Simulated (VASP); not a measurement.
# CsH (Fm-3m) in VASP: G0W0 quasiparticle levels with r2SCAN

Aim: the G0W0 quasiparticle levels of CsH with r2SCAN.

Everything below comes from runs of VASP 6.6.1. Logs are shortened: lines on timing, memory, paths and dates and some standing lists are left out, and cuts for length are marked.

### 1 The cell of the first run

Symmetry: Fm-3m, No. 225, cubic system. The conventional cell has a = 6.378 Å, b = 6.378 Å, c = 6.378 Å, α = 90.00°, β = 90.00°, γ = 90.00°. Cs (site symmetry m-3m) has 6 H at 3.19 Å within 4.2 Å. Within 4.2 Å of H (site symmetry m-3m) lie 6 Cs at 3.19 Å.

### 2 G0W0 quasiparticle levels, r2SCAN

POSCAR reads:

```
CsH
1.0
    0.0000000000      3.1892011639      3.1892011639
    3.1892011639      0.0000000000      3.1892011639
    3.1892011639      3.1892011639      0.0000000000
Cs H
1 1
Direct
    0.0000000000      0.0000000000      0.0000000000
    0.5000000000      0.5000000000      0.5000000000
```

INCAR.step1 reads:

```
ALGO = Normal
EDIFF = 1E-8
ENCUT = 500
ISMEAR = 0
LASPH = True
LCHARG = False
LMIXTAU = True
LREAL = False
LWAVE = True
METAGGA = R2SCAN
NELM = 100
PREC = Accurate
SIGMA = 0.01
```

INCAR.step2 reads:

```
ALGO = Exact
EDIFF = 1E-8
ENCUT = 500
ISMEAR = 0
ISTART = 1
LASPH = True
LCHARG = False
LMIXTAU = True
LOPTICS = True
LREAL = False
LWAVE = True
METAGGA = R2SCAN
NBANDS = 249
NELM = 1
PREC = Accurate
SIGMA = 0.01
```

INCAR.step3 reads:

```
ALGO = EVGW0
EDIFF = 1E-8
ENCUT = 500
ENCUTGW = 140.0
ISMEAR = 0
ISTART = 1
LASPH = True
LCHARG = False
LMIXTAU = True
LREAL = False
LWAVE = False
METAGGA = R2SCAN
NBANDS = 249
NBANDSGW = 13
NELMGW = 1
NOMEGA = 96
OMEGAMAX = 20
PREC = Accurate
PRECFOCK = Fast
SIGMA = 0.01
```

KPOINTS reads:

```
k-points
0
Gamma
  4 4 4
```

Potentials or basis: VASP PAW PBE potentials, release 64 (Cs_sv_GW, H_GW).

Command:

```bash
$ cat potpaw_PBE.64/Cs_sv_GW/POTCAR potpaw_PBE.64/H_GW/POTCAR > POTCAR
$ cp INCAR.step1 INCAR
$ mpirun -np 1 vasp_std > vasp.out
$ cp INCAR.step2 INCAR
$ mpirun -np 1 vasp_std > vasp.out
$ cp INCAR.step3 INCAR
$ mpirun -np 1 vasp_std > vasp.out
```

OUTCAR:

```text
EDIFF = 1E-8
   ENCUT = 500
   ENCUTGW = 140.0
   ISMEAR = 0
   ISTART = 1
   LASPH = True
   LREAL = False
   METAGGA = R2SCAN
   NELMGW = 1
   PREC = Accurate
   PRECFOCK = Fast

 ion  position               nearest neighbor table
   1  0.000  0.000  0.000-
   2  0.500  0.500  0.500-

  LATTYP: Found a face centered cubic cell.
 ALAT       =     6.3784023278

  Lattice vectors:

 A1 = (   0.0000000000,   3.1892011639,   3.1892011639)
 A2 = (   3.1892011639,   0.0000000000,   3.1892011639)
 A3 = (   3.1892011639,   3.1892011639,   0.0000000000)

Analysis of symmetry for initial positions (statically):
=====================================================================
 Subroutine PRICEL returns:
 Original cell was already a primitive cell.

 Routine SETGRP: Setting up the symmetry group for a
 face centered cubic supercell.

 Subroutine GETGRP returns: Found 48 space group operations
 (whereof 48 operations were pure point group operations)
 out of a pool of 48 trial point group operations.

The static configuration has the point symmetry O_h .

Analysis of symmetry for dynamics (positions and initial velocities):
=====================================================================
 Subroutine PRICEL returns:
 Original cell was already a primitive cell.

 Routine SETGRP: Setting up the symmetry group for a
 face centered cubic supercell.

 Subroutine GETGRP returns: Found 48 space group operations
 (whereof 48 operations were pure point group operations)
 out of a pool of 48 trial point group operations.

The dynamic configuration has the point symmetry O_h .

 Subroutine INISYM returns: Found 48 space group operations
 (whereof 48 operations are pure point group operations),
 and found     1 'primitive' translations

----------------------------------------------------------------------------------------

                                     Primitive cell

  volume of cell :      64.8748
[... 73 lines left out ...]
   LREAL  =      F    real-space projection
   EDIFFG = 0.1E-06   stopping-criterion for IOM
   NSW    =      0    number of steps for IOM
   IBRION =     -1    ionic relax: 0-MD 1-quasi-New 2-CG
   NFREE  =      0    steps in history (QN), initial steepest desc. (CG)
   ISIF   =      0    stress and relaxation
   ISYM   =      3    0-nonsym 1-usesym 2-fastsym
   POTIM  = 0.5000    time-step for ionic-motion
   TEBEG  =    0.0;   TEEND  =   0.0 temperature during run
   PSTRESS=    0.0 pullay stress
   NELECT =      10.0000    total number of electrons
   NUPDOWN=      -1.0000    fix difference up-down
   EMIN   =  10.00;   EMAX   =-10.00  energy-range for DOS
   EFERMI =   0.00;   METHOD = LEGACY
   ISMEAR =     0;   SIGMA  =   0.01  broadening in eV -4-tet -1-fermi 0-gaus
   EFERMI_NEDOS =   21; number of points for ismear=-14 and -15
   IALGO  =     38    algorithm
   IMIX   =      4    mixing-type and parameters
     AMIX     =   0.40;   BMIX     =  1.00
     AMIX_MAG =   1.60;   BMIX_MAG =  1.00
  volume/ion in A,a.u.               =      32.44       218.90
  Fermi-wavevector in a.u.,A,eV,Ry     =   0.877774  1.658753 10.483125  0.770488
  Thomas-Fermi vector in A             =   1.997769
   LORBIT       =      0    0 simple, 1 ext, 2 COOP (PROOUT), +10 PAW based schemes
   METAGGA = R2SCAN    functional components
   LHFCALC =     T    Hartree Fock is set to
   PRECFOCK=fast      Normal, Fast or Accurate (Low or Medium for compatibility)
   ENCUT4O =  -1.0   cutoff for four orbital integrals eV
   NKREDX  =     1    reduce k-point grid by
   NKREDY  =     1    reduce k-point grid by
   NKREDZ  =     1    reduce k-point grid by
   AEXX    =    1.0000 exact exchange contribution
   HFSCREEN=    0.0000 screening length (either q_TF or 0.3 A-1)
   HFSCREENC=   0.0000 screening length for correlation (either q_TF or 0.3 A-1)
   ENCUTFOCK=  -1.0 apply spherical cutoff to Coloumb kernel
   IVDW    =     0    specifies the selected vdW correction
   LEPSILON=     F    determine dielectric tensor
   LRPA    =     F    only Hartree local field effects (RPA)
   LRPAFORCE           =     F    calculate RPA forces
   ENCUTGW             = 140.0    cutoff for response function in eV
   ENCUTGWSOFT         = 112.0    soft cutoff for Coulomb kernel in GW response function in eV
   ENCUTLF             =  -1.0    cutoff for local field effects
   NELMGW              =     1    number of iterations in solving QP/BSE equation
   NELMHF              =     1    number of iterations in the inner HF iteration
   NKREDLFX            =     1    NKREDLFY  =   1   NKREDLFZ  =   1
 non-spin polarized calculation
 Gauss-broadening in eV      SIGMA  =   0.01
  energy-cutoff  :      500.00
  volume of cell :       64.87
 maximum number of plane-waves:      1676
 NGX is ok and might be reduce to    36
   NGX = 17   NGY = 17   NGZ = 17
 maximum number of plane-waves:       259
 NGX is ok and might be reduce to    18

 QP shifts <psi_nk| G(iteration)W_0 |psi_nk>: iteration 1
 for sc-GW calculations column KS-energies equals QP-energies in previous step
 and V_xc(KS)=  KS-energies - (<T + V_ion + V_H > + <T+V_H+V_ion>^1  + <V_x>^1)

 k-point   1 :       0.0000    0.0000    0.0000
  band No.  KS-energies  QP-energies   sigma(KS)   V_xc(KS)     V^pw_x(r,r')   Z            occupation Imag(sigma)

      1     -21.2113     -21.8926     -15.9607     -14.9446     -22.6885       0.6704       2.0000       1.0463
      2      -7.3018      -9.1488     -15.8697     -13.5474     -17.5950       0.7953       2.0000      -0.0260
      3      -7.3018      -9.1488     -15.8697     -13.5474     -17.5950       0.7953       2.0000      -0.0260
      4      -7.3018      -9.1488     -15.8697     -13.5474     -17.5950       0.7953       2.0000      -0.0260
      5      -0.7887      -2.2360     -10.7894      -8.8571     -12.4260       0.7490       2.0000       0.0719
      6       6.5495       7.3532      -6.5242      -7.5242      -3.2097       0.8036       0.0000      -0.0762
      7       6.5495       7.3532      -6.5242      -7.5242      -3.2097       0.8036       0.0000      -0.0762
      8       6.5495       7.3532      -6.5242      -7.5242      -3.2097       0.8036       0.0000      -0.0762
      9       7.1917       7.6511      -7.4553      -8.0523      -4.1592       0.7697       0.0000      -0.0948
     10       8.4660       9.3357      -7.4784      -8.5826      -3.9081       0.7876       0.0000      -0.1007
     11       8.4660       9.3357      -7.4784      -8.5826      -3.9081       0.7876       0.0000      -0.1007
     12       9.5651      10.0744      -4.6875      -5.2969      -0.9708       0.8356       0.0000      -0.2563
     13      10.7478      11.6938      -5.8801      -7.0552      -2.1747       0.8051       0.0000      -0.2022
[... 106 lines left out ...]
      1     -21.1046     -21.8092     -16.0758     -15.0582     -22.7487       0.6924       2.0000       1.0235
      2      -7.7976      -9.6614     -15.3463     -12.9714     -17.1566       0.7848       2.0000      -0.0157
      3      -7.7976      -9.6614     -15.3463     -12.9714     -17.1566       0.7848       2.0000      -0.0157
      4      -7.6155      -9.4558     -15.5305     -13.1781     -17.3716       0.7823       2.0000       0.0013
      5       0.1319      -1.2264     -11.8494     -10.0357     -13.3984       0.7489       2.0000       0.0483
      6       5.4149       6.0281      -6.0513      -6.8075      -2.8964       0.8109       0.0000      -0.0689
      7       5.4149       6.0281      -6.0513      -6.8075      -2.8964       0.8109       0.0000      -0.0689
      8       6.6093       7.2788      -6.2812      -7.1016      -3.1070       0.8161       0.0000      -0.0648
      9       9.8147      10.7549      -8.5856      -9.7985      -4.8368       0.7752       0.0000      -0.1498
     10      10.2791      11.1666      -7.0166      -8.1235      -3.2903       0.8018       0.0000      -0.1966
     11      10.2791      11.1666      -7.0166      -8.1235      -3.2903       0.8018       0.0000      -0.1966
     12      10.2791      11.1666      -7.0166      -8.1235      -3.2903       0.8018       0.0000      -0.1966
     13      11.1385      11.9283      -7.3854      -8.3684      -3.4156       0.8034       0.0000      -0.2568
```

OUTCAR.step1:

```text
EDIFF = 1E-8
   ENCUT = 500
   ISMEAR = 0
   LASPH = True
   LREAL = False
[... 299 lines left out ...]
      0.00000      0.00000      0.00000        -0.000000     -0.000000     -0.000000
      3.18920      3.18920      3.18920         0.000000      0.000000      0.000000
 -----------------------------------------------------------------------------------
    total drift:                               -0.000000      0.000000      0.000000

  FREE ENERGIE OF THE ION-ELECTRON SYSTEM (eV)
  ---------------------------------------------------
  free  energy   TOTEN  =       -30.6714151781 eV

  energy  without entropy=      -30.6714151781  energy(sigma->0) =      -30.67141518
```

Run time: 6.4 min. Hardware: 1 thread of AMD EPYC 9R45 (Zen 5), shared host; peak memory 0.81 GiB.

What came out:

| Quantity | Value |
| --- | --- |
| Quasiparticle gap | 4.54 eV |
| Least direct quasiparticle gap | 4.54 eV |
| Band gap of the starting levels on the mesh | 2.68 eV |
| Least direct gap of the starting levels on the mesh | 2.68 eV |

Caveat: the k points lie up to 0.43 Å⁻¹ apart; bands, screening cutoff and mesh are small and nothing is extrapolated, so the quasiparticle values aren't converged; spin-orbit coupling is left out, which moves the levels of the heavy elements.
